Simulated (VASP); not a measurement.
# LiSb3 (Pm-3m) in VASP: a series of runs

Runs on LiSb3. Level: PBE. Tasks: single point.

Everything below comes from runs of VASP 6.6.1. Logs are shortened: lines on timing, memory, paths and dates and some standing lists are left out, and cuts for length are marked.

### Step 1. The cell of the first run

The structure is cubic, space group Pm-3m (No. 221). The conventional cell has a = 4.661 Å, b = 4.661 Å, c = 4.661 Å, α = 90.00°, β = 90.00°, γ = 90.00°. Within 4.3 Å of Li (site symmetry m-3m) lie 12 Sb at 3.30 Å. Sb (site symmetry 4/mmm) has 4 Li at 3.30 Å and 8 Sb at 3.30 Å within 4.3 Å.

### Step 2. Single point, PBE

INCAR

```
SYSTEM = LiSb3
PREC = Accurate ; ENCUT = 750
EDIFF = 1E-6 ; ISMEAR = -1
SIGMA = 0.01 ; LREAL = .False.
LASPH = .True. ; NELM = 120
ALGO = Normal ; ISIF = 2
LWAVE = .False. ; LCHARG = .False.
GGA = PE ; NBANDS = 17
GGA_COMPAT = .False.
```

KPOINTS

```
regular mesh
0
Gamma
  4 4 4
  0 0 0
```

POSCAR

```
LiSb3
1.0
    4.6606621817      0.0000000000      0.0000000000
    0.0000000000      4.6606621817      0.0000000000
    0.0000000000      0.0000000000      4.6606621817
Li Sb
1 3
Direct
    0.0000000000      0.0000000000      0.0000000000
    0.0000000000      0.5000000000      0.5000000000
    0.5000000000      0.0000000000      0.5000000000
    0.5000000000      0.5000000000      0.0000000000
```

Potentials or basis: VASP PAW PBE potentials, release 64 (Li_sv, Sb).

Command:

```console
cat potpaw_PBE.64/Li_sv/POTCAR potpaw_PBE.64/Sb/POTCAR > POTCAR
mpirun -np 1 vasp_std > vasp.out
```

OUTCAR:

```text
SYSTEM = LiSb3
   PREC = Accurate
   ENCUT = 750
   EDIFF = 1E-6
   ISMEAR = -1
   LREAL = .False.
   LASPH = .True.
   NELM = 120
   ISIF = 2
   GGA = PE

 ion  position               nearest neighbor table
   1  0.000  0.000  0.000-
   2  0.000  0.500  0.500-   3 3.30   4 3.30   4 3.30   3 3.30   3 3.30   4 3.30   4 3.30   3 3.30

   3  0.500  0.000  0.500-   2 3.30   4 3.30   4 3.30   2 3.30   4 3.30   4 3.30   2 3.30   2 3.30

   4  0.500  0.500  0.000-   2 3.30   3 3.30   2 3.30   3 3.30   3 3.30   3 3.30   2 3.30   2 3.30

  LATTYP: Found a simple cubic cell.
 ALAT       =     4.6606621817

  Lattice vectors:

 A1 = (   4.6606621817,   0.0000000000,   0.0000000000)
 A2 = (   0.0000000000,   4.6606621817,   0.0000000000)
 A3 = (   0.0000000000,   0.0000000000,   4.6606621817)

Analysis of symmetry for initial positions (statically):
=====================================================================
 Subroutine PRICEL returns:
 Original cell was already a primitive cell.

 Routine SETGRP: Setting up the symmetry group for a
 simple cubic supercell.

 Subroutine GETGRP returns: Found 48 space group operations
 (whereof 48 operations were pure point group operations)
 out of a pool of 48 trial point group operations.

The static configuration has the point symmetry O_h .

Analysis of symmetry for dynamics (positions and initial velocities):
=====================================================================
 Subroutine PRICEL returns:
 Original cell was already a primitive cell.

 Routine SETGRP: Setting up the symmetry group for a
 simple cubic supercell.

 Subroutine GETGRP returns: Found 48 space group operations
 (whereof 48 operations were pure point group operations)
 out of a pool of 48 trial point group operations.

The dynamic configuration has the point symmetry O_h .

 Subroutine INISYM returns: Found 48 space group operations
 (whereof 48 operations are pure point group operations),
 and found     1 'primitive' translations

----------------------------------------------------------------------------------------

                                     Primitive cell

  volume of cell :     101.2378

  direct lattice vectors                    reciprocal lattice vectors
     4.660662182  0.000000000  0.000000000     0.214561786  0.000000000  0.000000000
     0.000000000  4.660662182  0.000000000     0.000000000  0.214561786  0.000000000
     0.000000000  0.000000000  4.660662182     0.000000000  0.000000000  0.214561786

  length of vectors
     4.660662182  4.660662182  4.660662182     0.214561786  0.214561786  0.214561786

  position of ions in fractional coordinates (direct lattice)
     0.000000000  0.000000000  0.000000000
     0.000000000  0.500000000  0.500000000
     0.500000000  0.000000000  0.500000000
     0.500000000  0.500000000  0.000000000

  ion indices of the primitive-cell ions
   primitive index   ion index
                 1           1
                 2           2
                 3           3
                 4           4

----------------------------------------------------------------------------------------

 KPOINTS: regular mesh

Automatic generation of k-mesh.
 Grid dimensions read from file:
 generate k-points for:    4    4    4

 Generating k-lattice:

  Cartesian coordinates                     Fractional coordinates (reciprocal lattice)
     0.053640446  0.000000000  0.000000000     0.250000000  0.000000000  0.000000000
     0.000000000  0.053640446  0.000000000     0.000000000  0.250000000  0.000000000
     0.000000000  0.000000000  0.053640446     0.000000000  0.000000000  0.250000000

  Length of vectors
     0.053640446  0.053640446  0.053640446

  Shift w.r.t. Gamma in fractional coordinates (k-lattice)
     0.000000000  0.000000000  0.000000000

 Subroutine IBZKPT returns following result:
 ===========================================

 Found     10 irreducible k-points:

 Following reciprocal coordinates:
            Coordinates               Weight
  0.000000  0.000000  0.000000      1.000000
  0.250000  0.000000  0.000000      6.000000
  0.500000  0.000000  0.000000      3.000000
  0.250000  0.250000  0.000000     12.000000
  0.500000  0.250000  0.000000     12.000000
  0.500000  0.500000  0.000000      3.000000
  0.250000  0.250000  0.250000      8.000000
  0.500000  0.250000  0.250000     12.000000
  0.500000  0.500000  0.250000      6.000000
  0.500000  0.500000  0.500000      1.000000
   k-points           NKPTS =     10   k-points in BZ     NKDIM =     10   number of bands    NBANDS=     17
   number of dos      NEDOS =    301   number of ions     NIONS =      4
   total plane-waves  NPLWV =  74088
   dimension x,y,z NGX =    42 NGY =   42 NGZ =   42
   dimension x,y,z NGXF=    84 NGYF=   84 NGZF=   84
   ions per type =               1   3
   NGX,Y,Z   is equivalent  to a cutoff of  14.98, 14.98, 14.98 a.u.
   NGXF,Y,Z  is equivalent  to a cutoff of  29.96, 29.96, 29.96 a.u.
 SYSTEM =  LiSb3
   PREC   = accura    normal or accurate (medium, high low for compatibility)
   ISTART =      0    job   : 0-new  1-cont  2-samecut
   ICHARG =      2    charge: 1-file 2-atom 10-const
   ISPIN  =      1    spin polarized calculation?
   LNONCOLLINEAR =      F non collinear calculations
   LSORBIT =      F    spin-orbit coupling
   LASPH  =      T    aspherical Exc in radial PAW
   ENCUT  =  750.0 eV  55.12 Ry    7.42 a.u.  10.41 10.41 10.41*2*pi/ulx,y,z
   NELM   =    120;   NELMIN=  2; NELMDL= -5     # of ELM steps
   EDIFF  = 0.1E-05   stopping-criterion for ELM
   LREAL  =      F    real-space projection
   EDIFFG = 0.1E-04   stopping-criterion for IOM
   NSW    =      0    number of steps for IOM
   IBRION =     -1    ionic relax: 0-MD 1-quasi-New 2-CG
   NFREE  =      0    steps in history (QN), initial steepest desc. (CG)
   ISIF   =      2    stress and relaxation
   ISYM   =      2    0-nonsym 1-usesym 2-fastsym
   POTIM  = 0.5000    time-step for ionic-motion
   TEBEG  =    0.0;   TEEND  =   0.0 temperature during run
   PSTRESS=    0.0 pullay stress
   NELECT =      18.0000    total number of electrons
   NUPDOWN=      -1.0000    fix difference up-down
   EMIN   =  10.00;   EMAX   =-10.00  energy-range for DOS
   EFERMI =   0.00;   METHOD = LEGACY
   ISMEAR =    -1;   SIGMA  =   0.01  broadening in eV -4-tet -1-fermi 0-gaus
   EFERMI_NEDOS =   21; number of points for ismear=-14 and -15
   IALGO  =     38    algorithm
   IMIX   =      4    mixing-type and parameters
     AMIX     =   0.40;   BMIX     =  1.00
     AMIX_MAG =   1.60;   BMIX_MAG =  1.00
  volume/ion in A,a.u.               =      25.31       170.80
  Fermi-wavevector in a.u.,A,eV,Ry     =   0.920558  1.739603 11.529956  0.847428
  Thomas-Fermi vector in A             =   2.045877
   LORBIT       =      0    0 simple, 1 ext, 2 COOP (PROOUT), +10 PAW based schemes
   GGA     = PE    functional components
   LHFCALC =     F    Hartree Fock is set to
   AEXX    =    0.0000 exact exchange contribution
   IVDW    =     0    specifies the selected vdW correction
   LEPSILON=     F    determine dielectric tensor
   LRPA    =     F    only Hartree local field effects (RPA)
 non-spin polarized calculation
  energy-cutoff  :      750.00
  volume of cell :      101.24
 maximum number of plane-waves:      4748
 NGX is ok and might be reduce to    42

 number of electron      17.9999994 magnetization

 Free energy of the ion-electron system (eV)
  ---------------------------------------------------
  ext. energy  EPLUGINS =         0.00000000
  ---------------------------------------------------
  free energy    TOTEN  =       -14.41165225 eV

  energy without entropy =      -14.40894037  energy(sigma->0) =      -14.41029631

 E-fermi :   6.8473     XC(G=0):  -9.5490

 val. band max:        6.8435920756   @ k =   0.2500   0.0000   0.0000
 cond. band min:       7.0351455611   @ k =   0.5000   0.2500   0.2500
 fundamental gap:      0.1915534855
 Fermi energy:         6.8473454145

 k-point     1 :       0.0000    0.0000    0.0000
  band No.  band energies     occupation
      1     -40.4203      2.00000
      2      -5.3177      2.00000
      3      -0.2282      2.00000
      4      -0.2282      2.00000
      5       2.7847      2.00000
      6       2.7847      2.00000
[... 9 lines left out ...]
     16      12.3620      0.00000
     17      12.5038      0.00000

 k-point     2 :       0.2500    0.0000    0.0000
  band No.  band energies     occupation
      1     -40.4203      2.00000
      2      -4.9502      2.00000
      3      -1.6392      2.00000
      4      -0.1099      2.00000
      5       3.1949      2.00000
      6       3.1949      2.00000
[... 9 lines left out ...]
     16      12.8732      0.00000
     17      13.7739      0.00000

 k-point     3 :       0.5000    0.0000    0.0000
  band No.  band energies     occupation
      1     -40.4203      2.00000
      2      -4.2596      2.00000
      3      -2.9709      2.00000
      4       0.0210      2.00000
      5       3.9370      2.00000
      6       3.9370      2.00000
[... 9 lines left out ...]
     16      12.7709      0.00000
     17      12.7709      0.00000

 k-point     4 :       0.2500    0.2500    0.0000
  band No.  band energies     occupation
      1     -40.4203      2.00000
      2      -4.5793      2.00000
      3      -1.7380      2.00000
      4      -0.9906      2.00000
      5       3.1671      2.00000
      6       3.6143      2.00000
[... 9 lines left out ...]
     16      12.4232      0.00000
     17      13.5511      0.00000

 k-point     5 :       0.5000    0.2500    0.0000
  band No.  band energies     occupation
      1     -40.4203      2.00000
      2      -3.8590      2.00000
      3      -2.7746      2.00000
      4      -1.0140      2.00000
      5       3.1436      2.00000
      6       4.0457      2.00000
[... 9 lines left out ...]
     16      12.3194      0.00000
     17      13.0759      0.00000

 k-point     6 :       0.5000    0.5000    0.0000
  band No.  band energies     occupation
      1     -40.4203      2.00000
      2      -2.8366      2.00000
      3      -2.5385      2.00000
      4      -2.5385      2.00000
      5       2.0924      2.00000
      6       4.5401      2.00000
[... 9 lines left out ...]
     16      13.6606      0.00000
     17      13.6606      0.00000

 k-point     7 :       0.2500    0.2500    0.2500
  band No.  band energies     occupation
      1     -40.4203      2.00000
      2      -4.2101      2.00000
      3      -1.5380      2.00000
      4      -1.5380      2.00000
      5       2.0166      2.00000
      6       4.1723      2.00000
[... 9 lines left out ...]
     16      13.5613      0.00000
     17      13.5613      0.00000

 k-point     8 :       0.5000    0.2500    0.2500
  band No.  band energies     occupation
      1     -40.4203      2.00000
      2      -3.4756      2.00000
      3      -2.5698      2.00000
      4      -1.2971      2.00000
      5       2.2705      2.00000
      6       3.2162      2.00000
[... 9 lines left out ...]
     16      13.3258      0.00000
     17      13.7116      0.00000

 k-point     9 :       0.5000    0.5000    0.2500
  band No.  band energies     occupation
      1     -40.4203      2.00000
      2      -2.5174      2.00000
      3      -2.3212      2.00000
      4      -2.3212      2.00000
      5       2.1578      2.00000
      6       2.2085      2.00000
[... 9 lines left out ...]
     16      14.1098      0.00000
     17      14.1098      0.00000

 k-point    10 :       0.5000    0.5000    0.5000
  band No.  band energies     occupation
      1     -40.4203      2.00000
      2      -2.0537      2.00000
      3      -2.0537      2.00000
      4      -2.0537      2.00000
      5       0.8385      2.00000
      6       2.3379      2.00000
[... 9 lines left out ...]
     16      15.1536      0.00000
     17      15.1536      0.00000

------------------------ aborting loop because EDIFF is reached ----------------------------------------

  FORCE on cell =-STRESS in cart. coord.  units (eV):
  Direction    XX          YY          ZZ          XY          YZ          ZX
  --------------------------------------------------------------------------------------
  -------------------------------------------------------------------------------------
  Total        0.2995872      0.2995872      0.2995872      0.0000000      0.0000000     -0.0000000
  in kB        4.7412298      4.7412298      4.7412298      0.0000000      0.0000000     -0.0000000
  external PRESSURE =       4.7412298 kB  Pullay stress =       0.0000000 kB

 VOLUME and BASIS-vectors are now :
 -----------------------------------------------------------------------------
  energy-cutoff  :      750.00
  volume of cell :      101.24
      direct lattice vectors                 reciprocal lattice vectors
     4.660662182  0.000000000  0.000000000     0.214561786  0.000000000  0.000000000
     0.000000000  4.660662182  0.000000000     0.000000000  0.214561786  0.000000000
     0.000000000  0.000000000  4.660662182     0.000000000  0.000000000  0.214561786

 POSITION                                       TOTAL-FORCE (eV/Angst)
 -----------------------------------------------------------------------------------
      0.00000      0.00000      0.00000         0.000000      0.000000      0.000000
      0.00000      2.33033      2.33033         0.000000      0.000000      0.000000
      2.33033      0.00000      2.33033         0.000000      0.000000      0.000000
      2.33033      2.33033      0.00000         0.000000      0.000000      0.000000
 -----------------------------------------------------------------------------------
    total drift:                               -0.000000     -0.000000      0.000000

  FREE ENERGIE OF THE ION-ELECTRON SYSTEM (eV)
  ---------------------------------------------------
  free  energy   TOTEN  =       -14.4116522454 eV

  energy  without entropy=      -14.4089403694  energy(sigma->0) =      -14.41029631
```

It took 21 s on 1 thread of Intel Xeon (Emerald Rapids), shared host; peak memory 0.26 GiB.

Results:

```yaml
Free_energy: -14.4117 eV
Pressure: 0.5 GPa
Band_gap_on_the_k_mesh: zero (bands 9 and 10 overlap by 2.28 eV)
```

Levels at points of the mesh, in eV from the Fermi level:
```tsv
k point	band 5	band 6	band 7	band 8	band 9	band 10	band 11	band 12	band 13	band 14
(0.00, 0.00, 0.00)	-4.06	-4.06	-4.06	0.96	1.05	1.05	1.05	2.83	2.83	2.83
(0.50, 0.00, 0.00)	-2.91	-2.91	-1.36	-1.36	-0.99	-0.81	-0.53	2.76	2.76	4.25
(0.50, 0.50, 0.00)	-4.75	-2.31	-1.27	-0.83	-0.83	-0.69	-0.69	3.02	3.91	4.33
(0.50, 0.50, 0.50)	-6.01	-4.51	-4.51	-4.51	0.68	4.17	4.17	4.63	4.63	4.63
```

Caveat: spin-orbit coupling is left out, which moves the levels of the heavy elements.

### Step 3. Single point, PBE

This run uses another cell than the first one, of 31.55 Å³/atom.

INCAR

```
SYSTEM = LiSb3
ALGO = Normal
EDIFF = 1E-6
ENCUT = 750
GGA = PE
GGA_COMPAT = .False.
ISIF = 2
ISMEAR = -1
LASPH = .True.
LCHARG = .False.
LREAL = .False.
LWAVE = .False.
NBANDS = 17
NELM = 120
PREC = Accurate
SIGMA = 0.01
```

KPOINTS

```
k-points
0
Gamma
  3 3 3
  0 0 0
```

POSCAR

```
LiSb3
1.0
    5.0159020407      0.0000000000      0.0000000000
    0.0000000000      5.0159020407      0.0000000000
    0.0000000000      0.0000000000      5.0159020407
Li Sb
1 3
Direct
    0.0000000000      0.0000000000      0.0000000000
    0.5000000000      0.0000000000      0.0000000000
    0.0000000000      0.0000000000      0.5000000000
    0.0000000000      0.5000000000      0.0000000000
```

Potentials or basis: VASP PAW PBE potentials, release 64 (Li_sv, Sb).

Command:

```console
cat potpaw_PBE.64/Li_sv/POTCAR potpaw_PBE.64/Sb/POTCAR > POTCAR
mpirun -np 1 vasp_std > vasp.out
```

It took 14 s on 1 thread of Intel Xeon 8481C, shared host; peak memory 0.3 GiB.

Results (log left out):

```
Free energy            : -11.9112 eV
Pressure               : 0.2 GPa
Band gap on the k mesh : zero (bands 9 and 10 overlap by 0.85 eV)
```

Levels at points of the mesh, in eV from the Fermi level:
| k point | band 6 | band 7 | band 8 | band 9 | band 10 | band 11 |
| --- | --- | --- | --- | --- | --- | --- |
| (0.00, 0.00, 0.00) | -3.96 | -3.96 | 0.71 | 0.71 | 0.71 | 1.84 |

Caveat: the k points lie up to 0.42 Å⁻¹ apart, too coarse for converged energies and pressures of a metal; spin-orbit coupling is left out, which moves the levels of the heavy elements.

(Part 1 of 2 ends here.)

The gap in the log of VASP goes by the Fermi energy; the results here count the filled bands.